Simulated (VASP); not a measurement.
Write the native input for VASP 6.6.1 that does the following.

```
Task                   : single point
Functional             : PBEsol
Potentials or basis    : VASP PAW PBE potentials, release 64 (P)
Cutoff                 : 500 eV
k mesh                 : 6 × 6 × 4
Occupations            : gaussian, width 0.1 eV
Spin                   : no spin polarisation
Dipole correction      : no
Further INCAR settings : ALGO = Normal; EDIFF = 1e-06; NBANDS = 18
```

The structure of P lies in POSCAR:

```
P
1.0
    1.6793779987     -5.0910852191      0.0000000000
    1.6793779987      5.0910852191      0.0000000000
    0.0000000000      0.0000000000      4.0938489843
P
4
Direct
    0.1067718281      0.8932281719      0.0691729773
    0.6067718281      0.3932281719      0.4308270227
    0.8932281719      0.1067718281      0.9308270227
    0.3932281719      0.6067718281      0.5691729773
```

One way to write it, as run:

INCAR

```
  PREC = Accurate
  ENCUT = 500
  EDIFF = 1E-6
  ISMEAR = 0
  SIGMA = 0.1
  LREAL = False
  LASPH = True
  NELM = 120
  ALGO = Normal
  ISIF = 2
  LWAVE = False
  LCHARG = True
  GGA = PS
  LELF = True
  LVHAR = True
  NBANDS = 18
  GGA_COMPAT = False
```

KPOINTS

```
Automatic mesh
0
Gamma
  6 6 4
```

Potentials or basis: VASP PAW PBE potentials, release 64 (P).

Command:

```bash
$ cat potpaw_PBE.64/P/POTCAR > POTCAR
$ mpirun -np 1 vasp_std > vasp.out
```

It gave:

```yaml
Pressure: -0.1 GPa
Largest_force: 0.041 eV/Å
Band_gap_on_the_k_mesh: zero (bands 10 and 11 overlap by 0.08 eV)
```

Caveat: the k points lie up to 0.38 Å⁻¹ apart; the PAW data sets were made with another functional, which shifts forces and pressure a little.

It took 56 s on 1 thread of Intel Xeon 8481C, on a shared host, peak memory 0.21 GiB.
